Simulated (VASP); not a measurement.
# TiWSe3 (Pm-3m) in VASP: relaxation of cell and atoms with PBE

Aim: the relaxation of cell and atoms of TiWSe3 with PBE.

Program: VASP 6.6.1. These are calculated values, not measurements. Logs are shortened: lines on timing, memory, paths and dates and some standing lists are left out, and cuts for length are marked.

## (1) The cell of the first run

Symmetry: Pm-3m, No. 221, cubic system. Conventional cell: a = 4.946 Å, b = 4.946 Å, c = 4.946 Å, α = 90.00°, β = 90.00°, γ = 90.00°. Within 4.6 Å of Ti (site symmetry m-3m) lie 12 Se at 3.50 Å and 8 W at 4.28 Å. Within 3.3 Å of W (site symmetry m-3m) lie 6 Se at 2.47 Å. Se (site symmetry 4/mmm) has 2 W at 2.47 Å within 3.3 Å.

The cell was generated, and may not be a known phase.

## (2) Relaxation of cell and atoms, PBE, collinear spin

The input, INCAR:

```
SYSTEM = TiWSe3
ALGO = Normal ; EDIFF = 1E-7
EDIFFG = -0.01 ; ENCUT = 500
GGA = PE ; GGA_COMPAT = .FALSE.
IBRION = 2 ; ISIF = 3
ISMEAR = 0 ; ISPIN = 2
LASPH = .TRUE. ; LCHARG = .FALSE.
LMAXMIX = 4 ; LORBIT = 11
LREAL = .FALSE. ; LWAVE = .FALSE.
MAGMOM = 2.38 0.93 0 0 0 ; NELM = 200
NELMIN = 4 ; NSW = 100
PREC = Accurate ; SIGMA = 0.1
```

The input, KPOINTS:

```
k-points
0
G
  8 8 8
  0 0 0
```

The input, POSCAR:

```
TiWSe3
1.0
    4.9457184627      0.0000000000      0.0000000000
    0.0000000000      4.9457184627      0.0000000000
    0.0000000000      0.0000000000      4.9457184627
Ti W Se
1 1 3
Direct
    0.0000000000      0.0000000000      0.0000000000
    0.5000000000      0.5000000000      0.5000000000
    0.0000000000      0.5000000000      0.5000000000
    0.5000000000      0.5000000000      0.0000000000
    0.5000000000      0.0000000000      0.5000000000
```

Potentials or basis: VASP PAW PBE potentials, release 64 (Ti_sv, W_sv, Se).

Started as:

```sh
cat potpaw_PBE.64/Ti_sv/POTCAR potpaw_PBE.64/W_sv/POTCAR potpaw_PBE.64/Se/POTCAR > POTCAR
mpirun -np 1 vasp_std > vasp.out
```

OUTCAR:

```text
SYSTEM = TiWSe3
   EDIFF = 1E-7
   EDIFFG = -0.01
   ENCUT = 500
   GGA = PE
   IBRION = 2
   ISIF = 3
   ISMEAR = 0
   ISPIN = 2
   LASPH = .TRUE.
   LORBIT = 11
   LREAL = .FALSE.
   NELM = 200
   NELMIN = 4
   NSW = 100
   PREC = Accurate

 ion  position               nearest neighbor table
   1  0.000  0.000  0.000-
   2  0.500  0.500  0.500-   3 2.47   4 2.47   5 2.47   4 2.47   5 2.47   3 2.47
   3  0.000  0.500  0.500-   2 2.47   2 2.47
   4  0.500  0.500  0.000-   2 2.47   2 2.47
   5  0.500  0.000  0.500-   2 2.47   2 2.47

  LATTYP: Found a simple cubic cell.
 ALAT       =     4.9457184627

  Lattice vectors:

 A1 = (   4.9457184627,   0.0000000000,   0.0000000000)
 A2 = (   0.0000000000,   4.9457184627,   0.0000000000)
 A3 = (   0.0000000000,   0.0000000000,   4.9457184627)

Analysis of symmetry for initial positions (statically):
=====================================================================
 Subroutine PRICEL returns:
 Original cell was already a primitive cell.

 Routine SETGRP: Setting up the symmetry group for a
 simple cubic supercell.

 Subroutine GETGRP returns: Found 48 space group operations
 (whereof 48 operations were pure point group operations)
 out of a pool of 48 trial point group operations.

The static configuration has the point symmetry O_h .

Analysis of symmetry for dynamics (positions and initial velocities):
=====================================================================
 Subroutine PRICEL returns:
 Original cell was already a primitive cell.

 Routine SETGRP: Setting up the symmetry group for a
 simple cubic supercell.

 Subroutine GETGRP returns: Found 48 space group operations
 (whereof 48 operations were pure point group operations)
 out of a pool of 48 trial point group operations.

The dynamic configuration has the point symmetry O_h .

Analysis of structural, dynamic, and magnetic symmetry:
=====================================================================
 Subroutine PRICEL returns:
 Original cell was already a primitive cell.

 Routine SETGRP: Setting up the symmetry group for a
 simple cubic supercell.

 Subroutine GETGRP returns: Found 48 space group operations
 (whereof 48 operations were pure point group operations)
 out of a pool of 48 trial point group operations.

The overall configuration has the point symmetry O_h .

[... 126 lines left out ...]
  Fermi-wavevector in a.u.,A,eV,Ry     =   1.168592  2.208319 18.580223  1.365608
  Thomas-Fermi vector in A             =   2.305077
   LORBIT       =     11    0 simple, 1 ext, 2 COOP (PROOUT), +10 PAW based schemes
   GGA     = PE    functional components
   LHFCALC =     F    Hartree Fock is set to
   AEXX    =    0.0000 exact exchange contribution
   IVDW    =     0    specifies the selected vdW correction
   LEPSILON=     F    determine dielectric tensor
   LRPA    =     F    only Hartree local field effects (RPA)
 conjugate gradient relaxation of ions
 spin polarized calculation
 Gauss-broadening in eV      SIGMA  =   0.10
  energy-cutoff  :      500.00
  volume of cell :      120.97
 maximum number of plane-waves:      3112
   NGX = 19   NGY = 19   NGZ = 19

--------------------------------------- Ionic step        1  -------------------------------------------

 number of electron      44.0000028 magnetization       0.0005602

 number of electron      44.0000028 magnetization      -0.0000713

 Free energy of the ion-electron system (eV)
  ---------------------------------------------------
  ext. energy  EPLUGINS =         0.00000000
  ---------------------------------------------------
  free energy    TOTEN  =       -28.51704815 eV

  energy without entropy =      -28.45487625  energy(sigma->0) =      -28.48596220

------------------------ aborting loop because EDIFF is reached ----------------------------------------

  FORCE on cell =-STRESS in cart. coord.  units (eV):
  Direction    XX          YY          ZZ          XY          YZ          ZX
  --------------------------------------------------------------------------------------
  -------------------------------------------------------------------------------------
  Total       -1.3795712     -1.3795712     -1.3795712      0.0000000     -0.0000000      0.0000000
  in kB      -18.2711770    -18.2711770    -18.2711770      0.0000000     -0.0000000      0.0000000
  external PRESSURE =     -18.2711770 kB  Pullay stress =       0.0000000 kB
[... 28 lines left out ...]
 number of electron      44.0000014 magnetization      -0.0000980

 number of electron      44.0000014 magnetization       0.0007436

 E-fermi :   5.6579     XC(G=0): -10.0080

 val. band max:        5.6533338744   @ k =   0.5000   0.3750   0.3750
 cond. band min:       5.6653259003   @ k =   0.5000   0.2500   0.2500
 fundamental gap:      0.0119920259
 Fermi energy:         5.6579173825

 spin component 1

 k-point     1 :       0.0000    0.0000    0.0000
  band No.  band energies     occupation
      1     -69.2339      1.00000
      2     -52.4740      1.00000
      3     -33.5268      1.00000
      4     -33.5268      1.00000
      5     -33.5268      1.00000
      6     -28.7414      1.00000
[... 1521 lines left out ...]
--------------------------------------- Ionic step        3  -------------------------------------------

 number of electron      44.0000025 magnetization      -0.0000184

 Free energy of the ion-electron system (eV)
  ---------------------------------------------------
  ext. energy  EPLUGINS =         0.00000000
  ---------------------------------------------------
  free energy    TOTEN  =       -28.53240032 eV

  energy without entropy =      -28.47233794  energy(sigma->0) =      -28.50236913

 E-fermi :   5.4736     XC(G=0):  -9.9247

 val. band max:        5.4685257411   @ k =   0.5000   0.2500   0.2500
 cond. band min:       5.4786706592   @ k =   0.5000   0.2500   0.2500
 fundamental gap:      0.0101449182
 Fermi energy:         5.4735875072

 spin component 1

 k-point     1 :       0.0000    0.0000    0.0000
  band No.  band energies     occupation
      1     -69.4444      1.00000
      2     -52.6681      1.00000
      3     -33.7207      1.00000
      4     -33.7207      1.00000
      5     -33.7207      1.00000
      6     -28.9356      1.00000
[... 1515 lines left out ...]
  FREE ENERGIE OF THE ION-ELECTRON SYSTEM (eV)
  ---------------------------------------------------
  free  energy   TOTEN  =       -28.5324003160 eV

  energy  without entropy=      -28.4723379401  energy(sigma->0) =      -28.50236913

 reached required accuracy - stopping structural energy minimisation

 total charge

# of ion       s       p       d       tot
------------------------------------------
    1        2.080   5.959   1.899   9.938
    2        2.311   6.271   3.438  12.020
    3        1.461   2.375   0.054   3.890
    4        1.461   2.375   0.054   3.890
    5        1.461   2.375   0.054   3.890
--------------------------------------------------
tot          8.773  19.356   5.499  33.628

 magnetization (x)

# of ion       s       p       d       tot
------------------------------------------
    1       -0.000  -0.000   0.000   0.000
    2       -0.000  -0.000  -0.000  -0.000
    3        0.000   0.000  -0.000   0.000
    4        0.000   0.000  -0.000   0.000
    5        0.000   0.000  -0.000   0.000
--------------------------------------------------
tot         -0.000   0.000  -0.000  -0.000
```

CONTCAR:

```text
TiWSe3
   1.00000000000000
     4.9097458872664932   -0.0000000000000000    0.0000000000000000
     0.0000000000000000    4.9097458872664932    0.0000000000000000
    -0.0000000000000000   -0.0000000000000000    4.9097458872664932
  Ti              W               Se
     1     1     3
Direct
     0.0000000000000000    0.0000000000000000    0.0000000000000000
     0.5000000000000000    0.5000000000000000    0.5000000000000000
     0.0000000000000000    0.5000000000000000    0.5000000000000000
     0.5000000000000000    0.5000000000000000    0.0000000000000000
     0.5000000000000000    0.0000000000000000    0.5000000000000000

  0.00000000E+00  0.00000000E+00  0.00000000E+00
  0.00000000E+00  0.00000000E+00  0.00000000E+00
  0.00000000E+00  0.00000000E+00  0.00000000E+00
  0.00000000E+00  0.00000000E+00  0.00000000E+00
  0.00000000E+00  0.00000000E+00  0.00000000E+00
```

Run time: 14 min. Hardware: 1 thread of AMD EPYC 7R13 (Zen 3), shared host; peak memory 0.34 GiB.

Results:

- Free energy: -28.5324 eV
- Relaxed volume: 23.67 Å³/atom
- Relaxed cell: a = 4.910 Å, b = 4.910 Å, c = 4.910 Å, α = 90.00°, β = 90.00°, γ = 90.00°
- Space group after relaxing (to 0.1 Å): Pm-3m (No. 221)
- Energy gained by relaxing: 3.1 meV/atom
- Ionic steps: 3
- Pressure after relaxing: 0.0 GPa
- Band gap on the k mesh: zero (filled and empty bands overlap)
- Net moment: 0.00 μB per cell
- Valence electrons inside the program's atomic spheres: Ti 9.94; W 12.02; Se 3.89

Step by step:
```
step  energy change (eV)  largest force (eV/Å)  pressure (GPa)  volume (Å³)
   1              0.0000                0.0000           -1.83       120.97
   2             -0.0045                0.0000            1.63       116.21
   3             -0.0154                0.0000           -0.01       118.35
```

Final structure:
```
Ti W Se
1.0
     4.90975    0.00000    0.00000
     0.00000    4.90975    0.00000
     0.00000    0.00000    4.90975
Ti W Se
1 1 3
Direct
  0.00000 0.00000 0.00000
  0.50000 0.50000 0.50000
  0.00000 0.50000 0.50000
  0.50000 0.50000 0.00000
  0.50000 0.00000 0.50000
```

Levels at points of the mesh, in eV from the Fermi level:
Spin up:
| k point | band 19 | band 20 | band 21 | band 22 | band 23 | band 24 | band 25 | band 26 |
| --- | --- | --- | --- | --- | --- | --- | --- | --- |
| (0.00, 0.00, 0.00) | -1.87 | -1.87 | -1.20 | -1.20 | -1.20 | -0.42 | -0.42 | -0.38 |
| (0.50, 0.00, 0.00) | -1.73 | -1.61 | -1.61 | -0.01 | 0.07 | 0.61 | 0.64 | 0.76 |
| (0.50, 0.50, 0.00) | -3.19 | -0.77 | -0.12 | 0.10 | 0.18 | 0.18 | 0.61 | 0.67 |
| (0.50, 0.50, 0.50) | -0.35 | -0.35 | -0.25 | 0.09 | 0.09 | 0.09 | 0.15 | 0.15 |
Spin down:
| k point | band 19 | band 20 | band 21 | band 22 | band 23 | band 24 | band 25 | band 26 |
| --- | --- | --- | --- | --- | --- | --- | --- | --- |
| (0.00, 0.00, 0.00) | -1.87 | -1.87 | -1.20 | -1.20 | -1.20 | -0.42 | -0.42 | -0.38 |
| (0.50, 0.00, 0.00) | -1.73 | -1.61 | -1.61 | -0.01 | 0.07 | 0.61 | 0.64 | 0.76 |
| (0.50, 0.50, 0.00) | -3.19 | -0.77 | -0.12 | 0.10 | 0.18 | 0.18 | 0.61 | 0.67 |
| (0.50, 0.50, 0.50) | -0.35 | -0.35 | -0.25 | 0.09 | 0.09 | 0.09 | 0.15 | 0.15 |

Caveat: the highest band is partly filled, so the run has too few bands; spin-orbit coupling is left out, which moves the levels of the heavy elements.
